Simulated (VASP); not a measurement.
# Ba2CaSnO6 (a cell with a defect) in VASP: further runs

Aim: see how the results for Ba2CaSnO6 (a cell with a defect) move with the level of theory and the settings. Levels: PBEsol+D3(BJ), PBEsol+D4. Tasks: single point.

Program: VASP 6.6.1. These are calculated values, not measurements. Logs are shortened: lines on timing, memory, paths and dates and some standing lists are left out, and cuts for length are marked.

### 1 The cell of the first run

The cell holds a defect, 10 atoms: a = 8.244 Å, b = 4.122 Å, c = 4.122 Å, α = 90.00°, β = 90.00°, γ = 90.00°.

### 2 Single point, PBEsol+D3(BJ)

Contents of INCAR:

```
PREC = Accurate
ENCUT = 520
EDIFF = 1E-6
ISMEAR = 1
SIGMA = 0.05
LREAL = F
LASPH = T
NELM = 120
ALGO = Normal
ISIF = 2
LWAVE = F
LCHARG = F
GGA = PS
IVDW = 12
ISYM = 0
NBANDS = 51
GGA_COMPAT = F
```

Contents of KPOINTS:

```
Automatic mesh
0
Gamma
  1 1 1
  0.25 0.25 0.25
```

Contents of POSCAR:

```
Ba2CaSnO6
1.0
    8.2443890000      0.0000000000      0.0000000000
    0.0000000000      4.1221940000      0.0000000000
    0.0000000000      0.0000000000      4.1221940000
Ba Ca Sn O
2 1 1 6
Direct
    0.9914380000      0.9881140000      0.9974170000
    0.5015640000      0.9970940000      0.0064540000
    0.2429030000      0.5190860000      0.5028840000
    0.7542600000      0.4938410000      0.5001190000
    0.2503550000      0.4871990000      0.9887230000
    0.7548110000      0.4950610000      0.0010180000
    0.9936480000      0.5114770000      0.5129550000
    0.4936710000      0.5018870000      0.4858170000
    0.2515960000      0.9996880000      0.5103390000
    0.7421200000      0.9807660000      0.5206830000
```

Potentials or basis: VASP PAW PBE potentials, release 64 (Ba_sv, Ca_sv, Sn_d, O).

Run with:

```bash
cat potpaw_PBE.64/Ba_sv/POTCAR potpaw_PBE.64/Ca_sv/POTCAR potpaw_PBE.64/Sn_d/POTCAR potpaw_PBE.64/O/POTCAR > POTCAR
mpirun -np 1 vasp_std > vasp.out
```

OUTCAR:

```text
PREC = Accurate
   ENCUT = 520
   EDIFF = 1E-6
   ISMEAR = 1
   LREAL = F
   LASPH = T
   NELM = 120
   ISIF = 2
   GGA = PS
   IVDW = 12
   ISYM = 0
 IVDW          = 12

 ion  position               nearest neighbor table
   1  0.991  0.988  0.997-   7 2.80   6 2.82  10 2.84   6 2.86   7 2.89   9 2.94   7 2.94   5 2.96
                             5 2.97  10 2.98   9 3.01   7 3.03   4 3.49   3 3.49   4 3.50   4 3.52
   2  0.502  0.997  0.006-  10 2.82   8 2.84   8 2.87   5 2.89   9 2.90  10 2.90   9 2.93   6 2.93
                             6 2.94   5 2.95   8 2.96   8 2.99   3 3.55   4 3.56   3 3.57   4 3.58
   3  0.243  0.519  0.503-   9 1.98   5 2.01   7 2.06   8 2.07   5 2.12   9 2.14   1 3.49   1 3.52
                             2 3.55   2 3.57   1 3.64   2 3.66   1 3.66   2 3.67
   4  0.754  0.494  0.500-   7 1.98  10 2.01   6 2.06   6 2.06  10 2.12   8 2.15   1 3.49   1 3.50
                             1 3.52   1 3.53   2 3.56   2 3.58   2 3.59   2 3.61
   5  0.250  0.487  0.989-   3 2.01   3 2.12   2 2.89   2 2.95   1 2.96   1 2.97
   6  0.755  0.495  0.001-   4 2.06   4 2.06   1 2.82   1 2.86   2 2.93   2 2.94
   7  0.994  0.511  0.513-   4 1.98   3 2.06   1 2.80   1 2.89   1 2.94   1 3.03
   8  0.494  0.502  0.486-   3 2.07   4 2.15   2 2.84   2 2.87   2 2.96   2 2.99
   9  0.252  1.000  0.510-   3 1.98   3 2.14   2 2.90   2 2.93   1 2.94   1 3.01
  10  0.742  0.981  0.521-   4 2.01   4 2.12   2 2.82   1 2.84   2 2.90   1 2.98

IMPORTANT INFORMATION: All symmetrisations will be switched off!
NOSYMM: (Re-)initialisation of all symmetry stuff for point group C_1.

----------------------------------------------------------------------------------------

                                     Primitive cell

  volume of cell :     140.0926

  direct lattice vectors                    reciprocal lattice vectors
     8.244389000  0.000000000  0.000000000     0.121294616  0.000000000  0.000000000
     0.000000000  4.122194000  0.000000000     0.000000000  0.242589262  0.000000000
     0.000000000  0.000000000  4.122194000     0.000000000  0.000000000  0.242589262

  length of vectors
     8.244389000  4.122194000  4.122194000     0.121294616  0.242589262  0.242589262

  position of ions in fractional coordinates (direct lattice)
     0.991438000  0.988114000  0.997417000
     0.501564000  0.997094000  0.006454000
     0.242903000  0.519086000  0.502884000
     0.754260000  0.493841000  0.500119000
     0.250355000  0.487199000  0.988723000
     0.754811000  0.495061000  0.001018000
     0.993648000  0.511477000  0.512955000
     0.493671000  0.501887000  0.485817000
     0.251596000  0.999688000  0.510339000
     0.742120000  0.980766000  0.520683000

  ion indices of the primitive-cell ions
   primitive index   ion index
                 1           1
                 2           2
                 3           3
                 4           4
                 5           5
                 6           6
                 7           7
                 8           8
                 9           9
                10          10

----------------------------------------------------------------------------------------

 KPOINTS: Automatic mesh

Automatic generation of k-mesh.
 Grid dimensions read from file:
 generate k-points for:    1    1    1

 Generating k-lattice:

  Cartesian coordinates                     Fractional coordinates (reciprocal lattice)
     0.121294616  0.000000000  0.000000000     1.000000000  0.000000000  0.000000000
     0.000000000  0.242589262  0.000000000     0.000000000  1.000000000  0.000000000
     0.000000000  0.000000000  0.242589262     0.000000000  0.000000000  1.000000000

  Length of vectors
     0.121294616  0.242589262  0.242589262

  Shift w.r.t. Gamma in fractional coordinates (k-lattice)
     0.250000000  0.250000000  0.250000000

 Subroutine IBZKPT returns following result:
 ===========================================

 Found      4 irreducible k-points:

 Following reciprocal coordinates:
            Coordinates               Weight
  0.250000  0.250000  0.250000      2.000000
  0.250000 -0.250000  0.250000      2.000000
  0.250000 -0.250000 -0.250000      2.000000
  0.250000  0.250000 -0.250000      2.000000
   k-points           NKPTS =      4   k-points in BZ     NKDIM =      4   number of bands    NBANDS=     51
   number of dos      NEDOS =    301   number of ions     NIONS =     10
   total plane-waves  NPLWV =  65536
   dimension x,y,z NGX =    64 NGY =   32 NGZ =   32
   dimension x,y,z NGXF=   128 NGYF=   64 NGZF=   64
   ions per type =               2   1   1   6
   NGX,Y,Z   is equivalent  to a cutoff of  12.91, 12.91, 12.91 a.u.
   NGXF,Y,Z  is equivalent  to a cutoff of  25.81, 25.81, 25.81 a.u.
 SYSTEM =  unknown system
   PREC   = accura    normal or accurate (medium, high low for compatibility)
   ISTART =      0    job   : 0-new  1-cont  2-samecut
   ICHARG =      2    charge: 1-file 2-atom 10-const
   ISPIN  =      1    spin polarized calculation?
   LNONCOLLINEAR =      F non collinear calculations
   LSORBIT =      F    spin-orbit coupling
   LASPH  =      T    aspherical Exc in radial PAW
   ENCUT  =  520.0 eV  38.22 Ry    6.18 a.u.  15.33  7.66  7.66*2*pi/ulx,y,z
   NELM   =    120;   NELMIN=  2; NELMDL= -5     # of ELM steps
   EDIFF  = 0.1E-05   stopping-criterion for ELM
   LREAL  =      F    real-space projection
   EDIFFG = 0.1E-04   stopping-criterion for IOM
   NSW    =      0    number of steps for IOM
   IBRION =     -1    ionic relax: 0-MD 1-quasi-New 2-CG
   NFREE  =      0    steps in history (QN), initial steepest desc. (CG)
   ISIF   =      2    stress and relaxation
   ISYM   =      0    0-nonsym 1-usesym 2-fastsym
   POTIM  = 0.5000    time-step for ionic-motion
   TEBEG  =    0.0;   TEEND  =   0.0 temperature during run
   PSTRESS=    0.0 pullay stress
   NELECT =      80.0000    total number of electrons
   NUPDOWN=      -1.0000    fix difference up-down
   EMIN   =  10.00;   EMAX   =-10.00  energy-range for DOS
   EFERMI =   0.00;   METHOD = LEGACY
   ISMEAR =     1;   SIGMA  =   0.05  broadening in eV -4-tet -1-fermi 0-gaus
   EFERMI_NEDOS =   21; number of points for ismear=-14 and -15
   IALGO  =     38    algorithm
   IMIX   =      4    mixing-type and parameters
     AMIX     =   0.40;   BMIX     =  1.00
     AMIX_MAG =   1.60;   BMIX_MAG =  1.00
  volume/ion in A,a.u.               =      14.01        94.54
  Fermi-wavevector in a.u.,A,eV,Ry     =   1.358208  2.566642 25.099073  1.844730
  Thomas-Fermi vector in A             =   2.485061
   LORBIT       =      0    0 simple, 1 ext, 2 COOP (PROOUT), +10 PAW based schemes
   GGA     = PS    functional components
   LHFCALC =     F    Hartree Fock is set to
   AEXX    =    0.0000 exact exchange contribution
   IVDW    =    12    specifies the selected vdW correction
   LEPSILON=     F    determine dielectric tensor
   LRPA    =     F    only Hartree local field effects (RPA)
 non-spin polarized calculation
 Methfessel and Paxton  Order N= 1 SIGMA  =   0.05
  energy-cutoff  :      520.00
  volume of cell :      140.09
 maximum number of plane-waves:      3761
 NGX is ok and might be reduce to    64
   NGX = 31   NGY = 15   NGZ = 15

 number of electron      80.0000019 magnetization

 Free energy of the ion-electron system (eV)
  ---------------------------------------------------
  ext. energy  EPLUGINS =         0.00000000
  ---------------------------------------------------
  free energy    TOTEN  =       -60.76338662 eV

  energy without entropy =      -60.74692654  energy(sigma->0) =      -60.75789992

 E-fermi :   2.7287     XC(G=0): -11.1333

 val. band max:        2.7237018524   @ k =   0.2500  -0.2500  -0.2500
 cond. band min:       2.7363979641   @ k =   0.2500  -0.2500  -0.2500
 fundamental gap:      0.0126961117
 Fermi energy:         2.7287222038

 k-point     1 :       0.2500    0.2500    0.2500
  band No.  band energies     occupation
      1     -31.8220      2.00000
      2     -21.9116      2.00000
      3     -21.7886      2.00000
      4     -17.1887      2.00000
      5     -17.1462      2.00000
      6     -16.5877      2.00000
[... 43 lines left out ...]
     50      11.0812      0.00000
     51      11.3749      0.00000

 k-point     2 :       0.2500   -0.2500    0.2500
  band No.  band energies     occupation
      1     -31.8220      2.00000
      2     -21.9117      2.00000
      3     -21.7885      2.00000
      4     -17.1886      2.00000
      5     -17.1465      2.00000
      6     -16.5874      2.00000
[... 43 lines left out ...]
     50      11.1543      0.00000
     51      11.2950      0.00000

 k-point     3 :       0.2500   -0.2500   -0.2500
  band No.  band energies     occupation
      1     -31.8220      2.00000
      2     -21.9117      2.00000
      3     -21.7884      2.00000
      4     -17.1888      2.00000
      5     -17.1462      2.00000
      6     -16.5877      2.00000
[... 43 lines left out ...]
     50      11.1730      0.00000
     51      11.2379      0.00000

 k-point     4 :       0.2500    0.2500   -0.2500
  band No.  band energies     occupation
      1     -31.8220      2.00000
      2     -21.9117      2.00000
      3     -21.7885      2.00000
      4     -17.1887      2.00000
      5     -17.1464      2.00000
      6     -16.5874      2.00000
[... 43 lines left out ...]
     50      11.1624      0.00000
     51      11.3239      0.00000

------------------------ aborting loop because EDIFF is reached ----------------------------------------

 Edisp (eV)   -2.42046

 E8    (eV) :    -1.6880

  FORCE on cell =-STRESS in cart. coord.  units (eV):
  Direction    XX          YY          ZZ          XY          YZ          ZX
  --------------------------------------------------------------------------------------
  -------------------------------------------------------------------------------------
  Total       9.18311    11.05398    10.48713    -0.11426    -0.28711    -0.52844
  in kB     105.02312   126.41946   119.93669    -1.30669    -3.28354    -6.04349
  external pressure =      117.13 kB  Pullay stress =        0.00 kB

 VOLUME and BASIS-vectors are now :
 -----------------------------------------------------------------------------
  energy-cutoff  :      520.00
  volume of cell :      140.09
      direct lattice vectors                 reciprocal lattice vectors
     8.244389000  0.000000000  0.000000000     0.121294616  0.000000000  0.000000000
     0.000000000  4.122194000  0.000000000     0.000000000  0.242589262  0.000000000
     0.000000000  0.000000000  4.122194000     0.000000000  0.000000000  0.242589262

 POSITION                                       TOTAL-FORCE (eV/Angst)
 -----------------------------------------------------------------------------------
      8.17380      4.07320      4.11155         0.703053      0.240618      0.079672
      4.13509      4.11021      0.02660        -0.599009      0.091567     -0.091653
      2.00259      2.13977      2.07299         0.037073     -1.613834     -1.310742
      6.21841      2.03571      2.06159        -1.682906     -0.775208      0.064223
      2.06402      2.00833      4.07571         0.008014     -0.308982      1.391542
      6.22296      2.04074      0.00420        -0.210802     -0.164157      0.142611
      8.19202      2.10841      2.11450        -2.033670     -0.265339     -0.102417
      4.07002      2.06888      2.00263         3.685703     -0.209552      0.020676
      2.07426      4.12091      2.10372         0.039346      1.734281      0.044334
      6.11833      4.04291      2.14636         0.053199      1.270606     -0.238246
 -----------------------------------------------------------------------------------
    total drift:                                0.000574     -0.000642     -0.000617

  FREE ENERGIE OF THE ION-ELECTRON SYSTEM (eV)
  ---------------------------------------------------
  free  energy   TOTEN  =       -63.1838462667 eV

  energy  without entropy=      -63.1673861836  energy(sigma->0) =      -63.17835957
```

Wall time 83 s (1 thread of Intel Xeon 8481C, shared host); peak memory 0.26 GiB.

What came out:

| Property | Result |
| --- | --- |
| Free energy | -63.1838 eV |
| Pressure | 11.7 GPa |
| Largest force | 3.692 eV/Å |
| Band gap on the k mesh | 0.01 eV |
| Dispersion energy per atom | -0.242 eV |

Forces on the atoms (eV/Å):
```
Ba   0.703  0.241  0.080
Ba  -0.599  0.092 -0.092
Ca   0.037 -1.614 -1.311
Sn  -1.683 -0.775  0.064
O    0.008 -0.309  1.392
O   -0.211 -0.164  0.143
O   -2.034 -0.265 -0.102
O    3.686 -0.210  0.021
O    0.039  1.734  0.044
O    0.053  1.271 -0.238
```

Levels at points of the mesh, in eV from the valence-band top:
```
           k point  band 38  band 39  band 40  band 41  band 42  band 43
(0.25, 0.25, 0.25)    -0.17    -0.03    -0.02     0.02     5.06     6.57
```

Caveat: the k points lie up to 0.76 Å⁻¹ apart; three body term missing; the PAW data sets were made with another functional, which shifts forces and pressure a little; spin-orbit coupling is left out, which moves the levels of the heavy elements.

### 3 Single point, PBEsol+D4

Contents of INCAR:

```
  PREC = Accurate
  ENCUT = 520
  EDIFF = 1E-6
  ISMEAR = -1
  SIGMA = 0.05
  LREAL = False
  LASPH = True
  NELM = 120
  ALGO = Normal
  ISIF = 2
  LWAVE = False
  LCHARG = True
  GGA = PS
  IVDW = 13
  LELF = True
  LVHAR = True
  NBANDS = 51
  ISYM = 0
  GGA_COMPAT = False
```

KPOINTS is that of step 2.

POSCAR is that of step 2.

Potentials or basis: VASP PAW PBE potentials, release 64 (Ba_sv, Ca_sv, Sn_d, O).

Run with:

```bash
cat potpaw_PBE.64/Ba_sv/POTCAR potpaw_PBE.64/Ca_sv/POTCAR potpaw_PBE.64/Sn_d/POTCAR potpaw_PBE.64/O/POTCAR > POTCAR
mpirun -np 1 vasp_std > vasp.out
```

Run time: 68 s. Hardware: 1 thread of Intel Xeon 8481C, shared host; peak memory 0.26 GiB.

It converged, with:

```
Free energy                : -62.1709 eV
Pressure                   : 13.1 GPa
Largest force              : 3.651 eV/Å
Band gap on the k mesh     : 0.05 eV
Dispersion energy per atom : -0.129 eV
```

Forces on the atoms (eV/Å):
```
Ba   0.727  0.238  0.070
Ba  -0.625  0.090 -0.078
Ca   0.026 -1.673 -1.313
Sn  -1.702 -0.771  0.062
O    0.022 -0.255  1.402
O   -0.202 -0.177  0.157
O   -1.992 -0.262 -0.120
O    3.644 -0.217  0.041
O    0.042  1.738  0.017
O    0.060  1.289 -0.238
```

Stress tensor (GPa, compression positive):
```
11.32 -0.18 -0.57
-0.18 14.30 -0.22
-0.57 -0.22 13.66
```

Levels at points of the mesh, in eV from the valence-band top:
| k point | band 36 | band 37 | band 38 | band 39 | band 40 | band 41 | band 42 | band 43 | band 44 | band 45 |
| --- | --- | --- | --- | --- | --- | --- | --- | --- | --- | --- |
| (0.25, 0.25, 0.25) | -0.37 | -0.32 | -0.16 | -0.04 | -0.02 | 0.06 | 5.05 | 6.57 | 6.98 | 7.29 |

Caveat: the k points lie up to 0.76 Å⁻¹ apart; the PAW data sets were made with another functional, which shifts forces and pressure a little; spin-orbit coupling is left out, which moves the levels of the heavy elements.
